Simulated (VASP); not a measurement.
# MgO (I4/mmm) in VASP: a series of runs

The runs below take MgO through single point, with LDA.

All numbers are computed with VASP 6.6.1; they aren't measurements. Logs are shortened: lines on timing, memory, paths and dates and some standing lists are left out, and cuts for length are marked.

### 1 The cell of the first run

It takes space group I4/mmm (No. 139, tetragonal). Conventional cell: a = 2.853 Å, b = 2.853 Å, c = 4.314 Å, α = 90.00°, β = 90.00°, γ = 90.00°. Within 2.7 Å of Mg (site symmetry 4/mmm) lie 6 O at 2.02 to 2.16 Å. Within 2.7 Å of O (site symmetry 4/mmm) lie 6 Mg at 2.02 to 2.16 Å.

### 2 Single point, LDA

INCAR

```
SYSTEM = MgO
PREC = Accurate
ENCUT = 600
EDIFF = 1E-6
ISMEAR = 0
SIGMA = 0.1
LREAL = .False.
LASPH = .True.
NELM = 120
ALGO = Normal
ISIF = 2
LWAVE = .False.
LCHARG = .True.
GGA = CA
LELF = .True.
LVHAR = .True.
NBANDS = 16
GGA_COMPAT = .False.
```

KPOINTS

```
Automatic mesh
0
Gamma
  6 6 4
  0 0 0
```

POSCAR

```
MgO
1.0
    2.8525058686      0.0000000000      0.0000000000
    0.0000000000      2.8525058686      0.0000000000
    0.0000000000      0.0000000000      4.3144182532
Mg O
2 2
Direct
    0.0000000000      0.0000000000      0.0000000000
    0.5000000000      0.5000000000      0.5000000000
    0.5000000000      0.5000000000      0.0000000000
    0.0000000000      0.0000000000      0.5000000000
```

Potentials or basis: VASP PAW LDA potentials, release 64 (Mg, O).

The run is started by

```bash
$ cat potpaw_LDA.64/Mg/POTCAR potpaw_LDA.64/O/POTCAR > POTCAR
$ mpirun -np 1 vasp_std > vasp.out
```

OUTCAR:

```text
SYSTEM = MgO
   PREC = Accurate
   ENCUT = 600
   EDIFF = 1E-6
   ISMEAR = 0
   LREAL = .False.
   LASPH = .True.
   NELM = 120
   ISIF = 2
   GGA = CA

 ion  position               nearest neighbor table
   1  0.000  0.000  0.000-   3 2.02   3 2.02   3 2.02   3 2.02   4 2.16   4 2.16   2 2.95   2 2.95
                             2 2.95   2 2.95   2 2.95   2 2.95   2 2.95   2 2.95
   2  0.500  0.500  0.500-   4 2.02   4 2.02   4 2.02   4 2.02   3 2.16   3 2.16   1 2.95   1 2.95
                             1 2.95   1 2.95   1 2.95   1 2.95   1 2.95   1 2.95
   3  0.500  0.500  0.000-   1 2.02   1 2.02   1 2.02   1 2.02   2 2.16   2 2.16
   4  0.000  0.000  0.500-   2 2.02   2 2.02   2 2.02   2 2.02   1 2.16   1 2.16

  LATTYP: Found a simple tetragonal cell.
 ALAT       =     2.8525058686
 C/A-ratio  =     1.5125010962

  Lattice vectors:

 A1 = (   2.8525058686,   0.0000000000,   0.0000000000)
 A2 = (   0.0000000000,   2.8525058686,   0.0000000000)
 A3 = (   0.0000000000,   0.0000000000,   4.3144182532)

Analysis of symmetry for initial positions (statically):
=====================================================================
 Subroutine PRICEL returns following result:

  LATTYP: Found a body centered tetragonal cell.
 ALAT       =     2.8525058686
 C/A-ratio  =     1.5125010962

  Lattice vectors:

 A1 = (   1.4262529343,  -1.4262529343,  -2.1572091266)
 A2 = (  -1.4262529343,   1.4262529343,  -2.1572091266)
 A3 = (   1.4262529343,   1.4262529343,   2.1572091266)

   2 primitive cells build up your supercell.

 Routine SETGRP: Setting up the symmetry group for a
 simple tetragonal supercell.

 Subroutine GETGRP returns: Found 16 space group operations
 (whereof 16 operations were pure point group operations)
 out of a pool of 16 trial point group operations.

The static configuration has the point symmetry D_4h.

Analysis of symmetry for dynamics (positions and initial velocities):
=====================================================================
 Subroutine PRICEL returns following result:

  LATTYP: Found a body centered tetragonal cell.
 ALAT       =     2.8525058686
 C/A-ratio  =     1.5125010962

  Lattice vectors:

 A1 = (   1.4262529343,  -1.4262529343,  -2.1572091266)
 A2 = (  -1.4262529343,   1.4262529343,  -2.1572091266)
 A3 = (   1.4262529343,   1.4262529343,   2.1572091266)

   2 primitive cells build up your supercell.

 Routine SETGRP: Setting up the symmetry group for a
 simple tetragonal supercell.

 Subroutine GETGRP returns: Found 16 space group operations
 (whereof 16 operations were pure point group operations)
 out of a pool of 16 trial point group operations.

The dynamic configuration has the point symmetry D_4h.

 Subroutine INISYM returns: Found 16 space group operations
 (whereof 16 operations are pure point group operations),
 and found     2 'primitive' translations

----------------------------------------------------------------------------------------

                                     Primitive cell

  volume of cell :      17.5528

  direct lattice vectors                    reciprocal lattice vectors
     1.426252934 -1.426252934 -2.157209127     0.350568954  0.000000000 -0.231780959
    -1.426252934  1.426252934 -2.157209127    -0.000000000  0.350568954 -0.231780959
     1.426252934  1.426252934  2.157209127     0.350568954  0.350568954  0.000000000

  length of vectors
     2.953294107  2.953294107  2.953294107     0.420263019  0.420263019  0.495779370

  position of ions in fractional coordinates (direct lattice)
     0.000000000  0.000000000  0.000000000
     0.500000000  0.500000000  0.000000000

  ion indices of the primitive-cell ions
   primitive index   ion index
                 1           1
                 2           4

----------------------------------------------------------------------------------------

 KPOINTS: Automatic mesh

Automatic generation of k-mesh.
 Grid dimensions read from file:
 generate k-points for:    6    6    4

 Generating k-lattice:

  Cartesian coordinates                     Fractional coordinates (reciprocal lattice)
     0.058428159  0.000000000  0.000000000     0.166666667  0.000000000  0.000000000
     0.000000000  0.058428159  0.000000000     0.000000000  0.166666667  0.000000000
     0.000000000  0.000000000  0.057945240     0.000000000  0.000000000  0.250000000

  Length of vectors
     0.058428159  0.058428159  0.057945240

  Shift w.r.t. Gamma in fractional coordinates (k-lattice)
     0.000000000  0.000000000  0.000000000

 Subroutine IBZKPT returns following result:
 ===========================================

 Found     30 irreducible k-points:

 Following reciprocal coordinates:
            Coordinates               Weight
  0.000000  0.000000  0.000000      1.000000
  0.166667  0.000000  0.000000      4.000000
  0.333333  0.000000  0.000000      4.000000
  0.500000  0.000000  0.000000      2.000000
  0.166667  0.166667  0.000000      4.000000
  0.333333  0.166667  0.000000      8.000000
[... 16 lines left out ...]
  0.333333  0.000000  0.500000      4.000000
  0.500000  0.000000  0.500000      2.000000
 [... further k-points ...]
   k-points           NKPTS =     30   k-points in BZ     NKDIM =     30   number of bands    NBANDS=     16
   number of dos      NEDOS =    301   number of ions     NIONS =      4
   total plane-waves  NPLWV =  20736
   dimension x,y,z NGX =    24 NGY =   24 NGZ =   36
   dimension x,y,z NGXF=    48 NGYF=   48 NGZF=   72
   ions per type =               2   2
   NGX,Y,Z   is equivalent  to a cutoff of  13.99, 13.99, 13.87 a.u.
   NGXF,Y,Z  is equivalent  to a cutoff of  27.97, 27.97, 27.74 a.u.
 SYSTEM =  MgO
   PREC   = accura    normal or accurate (medium, high low for compatibility)
   ISTART =      0    job   : 0-new  1-cont  2-samecut
   ICHARG =      2    charge: 1-file 2-atom 10-const
   ISPIN  =      1    spin polarized calculation?
   LNONCOLLINEAR =      F non collinear calculations
   LSORBIT =      F    spin-orbit coupling
   LASPH  =      T    aspherical Exc in radial PAW
   ENCUT  =  600.0 eV  44.10 Ry    6.64 a.u.   5.70  5.70  8.62*2*pi/ulx,y,z
   NELM   =    120;   NELMIN=  2; NELMDL= -5     # of ELM steps
   EDIFF  = 0.1E-05   stopping-criterion for ELM
   LREAL  =      F    real-space projection
[... 7 lines left out ...]
   TEBEG  =    0.0;   TEEND  =   0.0 temperature during run
   PSTRESS=    0.0 pullay stress
   NELECT =      16.0000    total number of electrons
   NUPDOWN=      -1.0000    fix difference up-down
   EMIN   =  10.00;   EMAX   =-10.00  energy-range for DOS
   EFERMI =   0.00;   METHOD = LEGACY
   ISMEAR =     0;   SIGMA  =   0.10  broadening in eV -4-tet -1-fermi 0-gaus
   EFERMI_NEDOS =   21; number of points for ismear=-14 and -15
   IALGO  =     38    algorithm
   IMIX   =      4    mixing-type and parameters
     AMIX     =   0.40;   BMIX     =  1.00
     AMIX_MAG =   1.60;   BMIX_MAG =  1.00
  volume/ion in A,a.u.               =       8.78        59.23
  Fermi-wavevector in a.u.,A,eV,Ry     =   1.259862  2.380794 21.595885  1.587253
  Thomas-Fermi vector in A             =   2.393401
   LORBIT       =      0    0 simple, 1 ext, 2 COOP (PROOUT), +10 PAW based schemes
   GGA     = CA    functional components
   LHFCALC =     F    Hartree Fock is set to
   AEXX    =    0.0000 exact exchange contribution
   IVDW    =     0    specifies the selected vdW correction
   LEPSILON=     F    determine dielectric tensor
   LRPA    =     F    only Hartree local field effects (RPA)
 non-spin polarized calculation
 Gauss-broadening in eV      SIGMA  =   0.10
  energy-cutoff  :      600.00
  volume of cell :       35.11
 maximum number of plane-waves:      1200
 NGX is ok and might be reduce to    24

 number of electron      16.0000011 magnetization

 Free energy of the ion-electron system (eV)
  ---------------------------------------------------
  ext. energy  EPLUGINS =         0.00000000
  ---------------------------------------------------
  free energy    TOTEN  =       -26.81049371 eV

  energy without entropy =      -26.81049371  energy(sigma->0) =      -26.81049371

 E-fermi :   3.9448     XC(G=0): -11.8889

 val. band max:        3.4287959938   @ k =   0.0000   0.0000   0.0000
 cond. band min:       8.6067545559   @ k =   0.0000   0.0000   0.0000
 fundamental gap:      5.1779585621
 Fermi energy:         3.9448424294

 k-point     1 :       0.0000    0.0000    0.0000
  band No.  band energies     occupation
      1     -13.9848      2.00000
      2     -12.3247      2.00000
      3      -1.2256      2.00000
      4       2.1099      2.00000
      5       2.1099      2.00000
      6       3.3216      2.00000
[... 8 lines left out ...]
     15      19.5378      0.00000
     16      23.5159      0.00000

 k-point     2 :       0.1667    0.0000    0.0000
  band No.  band energies     occupation
      1     -13.7493      2.00000
      2     -12.2639      2.00000
      3      -0.9211      2.00000
      4       1.1939      2.00000
      5       2.1864      2.00000
      6       2.1960      2.00000
[... 8 lines left out ...]
     15      20.0459      0.00000
     16      22.7200      0.00000

 k-point     3 :       0.3333    0.0000    0.0000
  band No.  band energies     occupation
      1     -13.1533      2.00000
      2     -12.2306      2.00000
      3      -0.2004      2.00000
      4      -0.0593      2.00000
      5       0.4172      2.00000
      6       2.3910      2.00000
[... 8 lines left out ...]
     15      21.5681      0.00000
     16      22.2090      0.00000
[... 362 lines left out ...]
 k-point    23 :       0.3333    0.0000    0.5000
  band No.  band energies     occupation
      1     -12.6637      2.00000
      2     -12.6637      2.00000
      3      -1.0080      2.00000
      4      -1.0080      2.00000
      5       2.3846      2.00000
      6       2.3846      2.00000
[... 8 lines left out ...]
     15      21.0717      0.00000
     16      21.0717      0.00000

 k-point    24 :       0.5000    0.0000    0.5000
  band No.  band energies     occupation
      1     -12.4601      2.00000
      2     -12.4601      2.00000
      3      -1.6179      2.00000
      4      -1.6179      2.00000
      5       2.5217      2.00000
      6       2.5217      2.00000
[... 8 lines left out ...]
     15      20.8451      0.00000
     16      20.8451      0.00000

 [... further k-points ...]

------------------------ aborting loop because EDIFF is reached ----------------------------------------

  FORCE on cell =-STRESS in cart. coord.  units (eV):
  Direction    XX          YY          ZZ          XY          YZ          ZX
  --------------------------------------------------------------------------------------
  -------------------------------------------------------------------------------------
  Total        2.0922040      2.0922040     -1.4651627      0.0000000      0.0000000     -0.0000000
  in kB       95.4859044     95.4859044    -66.8684271      0.0000000      0.0000000     -0.0000000
  external PRESSURE =      41.3677939 kB  Pullay stress =       0.0000000 kB

 VOLUME and BASIS-vectors are now :
 -----------------------------------------------------------------------------
  energy-cutoff  :      600.00
  volume of cell :       35.11
      direct lattice vectors                 reciprocal lattice vectors
     2.852505869  0.000000000  0.000000000     0.350568954  0.000000000  0.000000000
     0.000000000  2.852505869  0.000000000     0.000000000  0.350568954  0.000000000
     0.000000000  0.000000000  4.314418253     0.000000000  0.000000000  0.231780959

 POSITION                                       TOTAL-FORCE (eV/Angst)
 -----------------------------------------------------------------------------------
      0.00000      0.00000      0.00000        -0.000000     -0.000000      0.000000
      1.42625      1.42625      2.15721        -0.000000     -0.000000      0.000000
      1.42625      1.42625      0.00000         0.000000      0.000000     -0.000000
      0.00000      0.00000      2.15721        -0.000000     -0.000000      0.000000
 -----------------------------------------------------------------------------------
    total drift:                                0.000000     -0.000000     -0.000000

  FREE ENERGIE OF THE ION-ELECTRON SYSTEM (eV)
  ---------------------------------------------------
  free  energy   TOTEN  =       -26.8104937118 eV

  energy  without entropy=      -26.8104937118  energy(sigma->0) =      -26.81049371
```

Wall time 12 s (1 thread of Intel Xeon Platinum 8259CL at 2.50GHz (Skylake/Cascade Lake), shared host); peak memory 0.14 GiB.

What came out:

```yaml
Free_energy: -26.8105 eV
Pressure: 4.1 GPa
Band_gap_on_the_k_mesh: 5.18 eV
```

Caveat: the stress differs along the axes, from -7 to 10 GPa.

(Continued in part 2 of 2.)
